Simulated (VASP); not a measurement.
# Al in VASP: single point with PBEsol+D3(BJ)

Aim: the single point of Al with PBEsol+D3(BJ).

Everything below comes from runs of VASP 6.6.1. Logs are shortened: lines on timing, memory, paths and dates and some standing lists are left out, and cuts for length are marked.

### Step 1. The cell of the first run

The cell holds a slab with vacuum, 12 atoms: a = 5.411 Å, b = 5.411 Å, c = 24.615 Å, α = 90.00°, β = 90.00°, γ = 120.00°.

### Step 2. Single point, PBEsol+D3(BJ)

INCAR

```
SYSTEM = Al
PREC = Accurate
ENCUT = 400
EDIFF = 1E-6
ISMEAR = 1
SIGMA = 0.1
LREAL = .False.
LASPH = .True.
NELM = 120
ALGO = Normal
ISIF = 2
LWAVE = .False.
LCHARG = .True.
LDIPOL = .True.
IDIPOL = 3
DIPOL = 0.5 0.5 0.380
GGA = PS
IVDW = 12
LELF = .True.
LVHAR = .True.
LVACPOTAV = .True.
NBANDS = 30
GGA_COMPAT = .False.
NELMDL = -8
```

KPOINTS

```
regular mesh
0
Gamma
  9 9 1
  0 0 0
```

POSCAR

```
Al
1.0
    0.0000000284      5.4106614725      0.0000000000
   -4.6857703007     -2.7053307116      0.0000000000
    0.0000000000      0.0000000000     24.6147325440
Al
12
Direct
    0.0000000000      0.0000000000      0.2843825334
    0.0000000000      0.5000000000      0.2843825334
    0.5000000000      1.0000000000      0.2843825334
    0.5000000000      0.5000000000      0.2843825334
    0.3341386061      0.1677074145      0.3799311467
    0.3335688084      0.6658613939      0.3799311467
    0.8333333333      0.1666666667      0.3798282249
    0.8322925855      0.6664311916      0.3799311467
    0.6650532477      0.3317290798      0.4760290275
    0.6682709202      0.8333241679      0.4760290275
    0.1666758321      0.3349467523      0.4760290275
    0.1666666667      0.8333333333      0.4732416062
```

Potentials or basis: VASP PAW PBE potentials, release 64 (Al).

Launch:

```bash
cat potpaw_PBE.64/Al/POTCAR > POTCAR
mpirun -np 1 vasp_std > vasp.out
```

OUTCAR:

```text
SYSTEM = Al
   PREC = Accurate
   ENCUT = 400
   EDIFF = 1E-6
   ISMEAR = 1
   LREAL = .False.
   LASPH = .True.
   NELM = 120
   ISIF = 2
   GGA = PS
   IVDW = 12
   NELMDL = -8
 IVDW          = 12

 ion  position               nearest neighbor table
   1  0.000  0.000  0.284-   3 2.71   3 2.71   2 2.71   2 2.71   4 2.71   4 2.71   7 2.82   8 2.82
                             5 2.83
   2  0.000  0.500  0.284-   4 2.71   4 2.71   1 2.71   1 2.71   3 2.71   3 2.71   7 2.82   6 2.82
                             8 2.83
   3  0.500  0.000  0.284-   1 2.71   1 2.71   4 2.71   4 2.71   2 2.71   2 2.71   7 2.82   5 2.82
                             6 2.83
   4  0.500  0.500  0.284-   2 2.71   2 2.71   3 2.71   3 2.71   1 2.71   1 2.71   6 2.82   8 2.82
                             5 2.82
   5  0.334  0.168  0.380-   6 2.70   8 2.70   7 2.70   7 2.71   6 2.71   8 2.71  12 2.78   4 2.82
                             3 2.82   1 2.83   9 2.83  11 2.84
   6  0.334  0.666  0.380-   8 2.70   5 2.70   7 2.70   7 2.71   8 2.71   5 2.71  12 2.78   4 2.82
                             2 2.82   3 2.83  11 2.83  10 2.84
   7  0.833  0.167  0.380-   5 2.70   6 2.70   8 2.70   8 2.71   6 2.71   5 2.71   3 2.82   2 2.82
                             1 2.82   9 2.84  11 2.84  10 2.84
   8  0.832  0.666  0.380-   6 2.70   5 2.70   7 2.70   7 2.71   6 2.71   5 2.71  12 2.78   4 2.82
                             1 2.82   2 2.83  10 2.83   9 2.84
   9  0.665  0.332  0.476-  12 2.70  11 2.71  10 2.71  11 2.71  10 2.71  12 2.71   5 2.83   7 2.84
                             8 2.84
  10  0.668  0.833  0.476-  12 2.70   9 2.71  11 2.71   9 2.71  11 2.71  12 2.71   8 2.83   7 2.84
                             6 2.84
  11  0.167  0.335  0.476-  12 2.70   9 2.71  10 2.71   9 2.71  10 2.71  12 2.71   6 2.83   7 2.84
                             5 2.84
  12  0.167  0.833  0.473-  11 2.70   9 2.70  10 2.70  10 2.71   9 2.71  11 2.71   6 2.78   8 2.78
                             5 2.78

  LATTYP: Found a hexagonal cell.
 ALAT       =     5.4106614725
 C/A-ratio  =     4.5493019050

  Lattice vectors:

 A1 = (   0.0000000284,   5.4106614725,   0.0000000000)
 A2 = (  -4.6857703007,  -2.7053307116,   0.0000000000)
 A3 = (   0.0000000000,   0.0000000000,  24.6147325440)

Analysis of symmetry for initial positions (statically):
=====================================================================
 Subroutine PRICEL returns:
 Original cell was already a primitive cell.

 Routine SETGRP: Setting up the symmetry group for a
 hexagonal supercell.

 Subroutine GETGRP returns: Found  3 space group operations
 (whereof  1 operations were pure point group operations)
 out of a pool of 24 trial point group operations.

The static configuration has the point symmetry C_1 .
 The point group associated with its full space group is C_3 .

Analysis of symmetry for dynamics (positions and initial velocities):
=====================================================================
 Subroutine PRICEL returns:
 Original cell was already a primitive cell.

 Routine SETGRP: Setting up the symmetry group for a
 hexagonal supercell.

 Subroutine GETGRP returns: Found  3 space group operations
 (whereof  1 operations were pure point group operations)
 out of a pool of 24 trial point group operations.

The dynamic configuration has the point symmetry C_1 .
 The point group associated with its full space group is C_3 .

 Subroutine INISYM returns: Found  3 space group operations
 (whereof  1 operations are pure point group operations),
 and found     1 'primitive' translations

----------------------------------------------------------------------------------------

                                     Primitive cell

  volume of cell :     624.0602

  direct lattice vectors                    reciprocal lattice vectors
     0.000000028  5.410661473  0.000000000    -0.106706041  0.184820286  0.000000000
    -4.685770301 -2.705330712  0.000000000    -0.213412084  0.000000001  0.000000000
     0.000000000  0.000000000 24.614732544     0.000000000  0.000000000  0.040626076

  length of vectors
     5.410661473  5.410661473 24.614732544     0.213412084  0.213412084  0.040626076

  position of ions in fractional coordinates (direct lattice)
     0.000000000  0.000000000  0.284382533
[... 48 lines left out ...]
 Subroutine IBZKPT returns following result:
 ===========================================

 Found     15 irreducible k-points:

 Following reciprocal coordinates:
            Coordinates               Weight
  0.000000  0.000000  0.000000      1.000000
  0.111111  0.000000  0.000000      6.000000
  0.222222 -0.000000  0.000000      6.000000
  0.333333  0.000000  0.000000      6.000000
  0.444444 -0.000000  0.000000      6.000000
  0.111111  0.111111  0.000000      6.000000
  0.222222  0.111111  0.000000      6.000000
 -0.222222  0.333333  0.000000      6.000000
  0.333333  0.111111  0.000000      6.000000
 -0.333333  0.444444  0.000000      6.000000
  0.444444  0.111111  0.000000      6.000000
  0.222222  0.222222  0.000000      6.000000
  0.333333  0.222222  0.000000      6.000000
 -0.333333 -0.444444  0.000000      6.000000
  0.333333  0.333333  0.000000      2.000000
   k-points           NKPTS =     15   k-points in BZ     NKDIM =     15   number of bands    NBANDS=     30
   number of dos      NEDOS =    301   number of ions     NIONS =     12
   total plane-waves  NPLWV = 209952
   dimension x,y,z NGX =    36 NGY =   36 NGZ =  162
   dimension x,y,z NGXF=    72 NGYF=   72 NGZF=  324
   ions per type =              12
   NGX,Y,Z   is equivalent  to a cutoff of  11.06, 11.06, 10.94 a.u.
   NGXF,Y,Z  is equivalent  to a cutoff of  22.12, 22.12, 21.88 a.u.
 SYSTEM =  Al
   PREC   = accura    normal or accurate (medium, high low for compatibility)
   ISTART =      0    job   : 0-new  1-cont  2-samecut
   ICHARG =      2    charge: 1-file 2-atom 10-const
   ISPIN  =      1    spin polarized calculation?
   LNONCOLLINEAR =      F non collinear calculations
   LSORBIT =      F    spin-orbit coupling
   LASPH  =      T    aspherical Exc in radial PAW
   ENCUT  =  400.0 eV  29.40 Ry    5.42 a.u.   8.82  8.82 40.14*2*pi/ulx,y,z
   NELM   =    120;   NELMIN=  2; NELMDL= -8     # of ELM steps
   EDIFF  = 0.1E-05   stopping-criterion for ELM
   LREAL  =      F    real-space projection
   EDIFFG = 0.1E-04   stopping-criterion for IOM
   NSW    =      0    number of steps for IOM
   IBRION =     -1    ionic relax: 0-MD 1-quasi-New 2-CG
   NFREE  =      0    steps in history (QN), initial steepest desc. (CG)
   ISIF   =      2    stress and relaxation
   ISYM   =      2    0-nonsym 1-usesym 2-fastsym
   POTIM  = 0.5000    time-step for ionic-motion
   TEBEG  =    0.0;   TEEND  =   0.0 temperature during run
   PSTRESS=    0.0 pullay stress
   NELECT =      36.0000    total number of electrons
   NUPDOWN=      -1.0000    fix difference up-down
   EMIN   =  10.00;   EMAX   =-10.00  energy-range for DOS
   EFERMI =   0.00;   METHOD = LEGACY
   ISMEAR =     1;   SIGMA  =   0.10  broadening in eV -4-tet -1-fermi 0-gaus
   EFERMI_NEDOS =   21; number of points for ismear=-14 and -15
   IALGO  =     38    algorithm
   IMIX   =      4    mixing-type and parameters
     AMIX     =   0.40;   BMIX     =  1.00
     AMIX_MAG =   1.60;   BMIX_MAG =  1.00
  volume/ion in A,a.u.               =      52.01       350.95
  Fermi-wavevector in a.u.,A,eV,Ry     =   0.632558  1.195361  5.444090  0.400129
  Thomas-Fermi vector in A             =   1.695915
   LORBIT       =      0    0 simple, 1 ext, 2 COOP (PROOUT), +10 PAW based schemes
   GGA     = PS    functional components
   LHFCALC =     F    Hartree Fock is set to
   AEXX    =    0.0000 exact exchange contribution
   IVDW    =    12    specifies the selected vdW correction
   LEPSILON=     F    determine dielectric tensor
   LRPA    =     F    only Hartree local field effects (RPA)
 non-spin polarized calculation
 Methfessel and Paxton  Order N= 1 SIGMA  =   0.10
  energy-cutoff  :      400.00
  volume of cell :      624.06
 maximum number of plane-waves:     11355
   NGX = 17   NGY = 17   NGZ = 81

 dipolmoment           0.000000      0.000000     -0.000112 electrons x Angstroem

 number of electron      36.0000000 magnetization

 dipolmoment           0.000000      0.000000      0.000207 electrons x Angstroem

 Free energy of the ion-electron system (eV)
  ---------------------------------------------------
  ext. energy  EPLUGINS =         0.00000000
  ---------------------------------------------------
  free energy    TOTEN  =       -45.65796109 eV

  energy without entropy =      -45.66109728  energy(sigma->0) =      -45.65900648

 E-fermi :  -0.1285     XC(G=0):  -3.8120

 val. band max:       -0.1636328224   @ k =   0.1111   0.1111   0.0000
 cond. band min:      -0.1002346469   @ k =   0.2222  -0.0000   0.0000
 fundamental gap:      0.0633981755
 Fermi energy:        -0.1284572647

 k-point     1 :       0.0000    0.0000    0.0000
  band No.  band energies     occupation
      1     -11.4212      2.00000
      2      -9.7573      2.00000
      3      -7.1607      2.00000
      4      -5.0243      2.00000
      5      -4.9973      2.00000
      6      -4.9973      2.00000
[... 484 lines left out ...]
     29       3.8463      0.00000
     30       3.8709      0.00000

------------------------ aborting loop because EDIFF is reached ----------------------------------------

 Edisp (eV)   -2.66401

 E8    (eV) :    -1.8485

  FORCE on cell =-STRESS in cart. coord.  units (eV):
  Direction    XX          YY          ZZ          XY          YZ          ZX
  --------------------------------------------------------------------------------------
  -------------------------------------------------------------------------------------
  Total       5.95541     5.95541     1.15124    -0.00000     0.00000    -0.00000
  in kB      15.28959    15.28959     2.95564    -0.00000     0.00000    -0.00000
  external pressure =       11.18 kB  Pullay stress =        0.00 kB

 VOLUME and BASIS-vectors are now :
 -----------------------------------------------------------------------------
  energy-cutoff  :      400.00
  volume of cell :      624.06
      direct lattice vectors                 reciprocal lattice vectors
     0.000000028  5.410661473  0.000000000    -0.106706041  0.184820286  0.000000000
    -4.685770301 -2.705330712  0.000000000    -0.213412084  0.000000001  0.000000000
     0.000000000  0.000000000 24.614732544     0.000000000  0.000000000  0.040626076

 POSITION                                       TOTAL-FORCE (eV/Angst)
 -----------------------------------------------------------------------------------
      0.00000      0.00000      7.00000         0.003325      0.007751     -0.058514
     -2.34289     -1.35267      7.00000        -0.008375     -0.000996     -0.058514
      0.00000      2.70533      7.00000         0.005050     -0.006755     -0.058514
     -2.34289      1.35267      7.00000         0.000000     -0.000000     -0.058636
     -0.78584      1.35421      9.35190         0.018260     -0.012022     -0.031327
     -3.12007      0.00345      9.35190        -0.019541     -0.009802     -0.031327
     -0.78096      4.05800      9.34937         0.000000     -0.000000      0.047348
     -3.12274      2.70034      9.35190         0.001281      0.021824     -0.031327
     -1.55441      2.70094     11.71733        -0.035612      0.025159      0.024523
     -3.90477      1.36137     11.71733        -0.003982     -0.043420      0.024523
     -1.56948     -0.00432     11.71733         0.039594      0.018262      0.024523
     -3.90481     -1.35267     11.64872         0.000000     -0.000000      0.207242
 -----------------------------------------------------------------------------------
    total drift:                                0.000000      0.000000     -0.000024

  FREE ENERGIE OF THE ION-ELECTRON SYSTEM (eV)
  ---------------------------------------------------
  free  energy   TOTEN  =       -48.3219716989 eV

  energy  without entropy=      -48.3251078893  energy(sigma->0) =      -48.32301710

 vacuum level on the upper side and lower side of the slab         3.778         3.777
```

Run time: 6.1 min. Hardware: 1 thread of Intel Xeon (Emerald Rapids), shared host; peak memory 0.54 GiB.

Results:

| Quantity | Value |
| --- | --- |
| Free energy | -48.3220 eV |
| Largest force | 0.207 eV/Å |
| Band gap on the k mesh | zero (bands 18 and 19 overlap by 1.48 eV) |
| Dispersion energy per atom | -0.222 eV |

Forces on the atoms (eV/Å):
```
Al   0.003  0.008 -0.059
Al  -0.008 -0.001 -0.059
Al   0.005 -0.007 -0.059
Al   0.000  0.000 -0.059
Al   0.018 -0.012 -0.031
Al  -0.020 -0.010 -0.031
Al   0.000  0.000  0.047
Al   0.001  0.022 -0.031
Al  -0.036  0.025  0.025
Al  -0.004 -0.043  0.025
Al   0.040  0.018  0.025
Al   0.000  0.000  0.207
```

Levels at points of the mesh, in eV from the Fermi level:
```csv
k point,band 14,band 15,band 16,band 17,band 18,band 19,band 20,band 21,band 22,band 23
"(0.00, 0.00, 0.00)",-2.81,-2.79,-2.79,-0.53,-0.53,-0.53,-0.34,-0.32,-0.32,-0.26
```

Caveat: the PAW data sets were made with another functional, which shifts forces and pressure a little.

The gap in the log of VASP goes by the Fermi energy; the results here count the filled bands.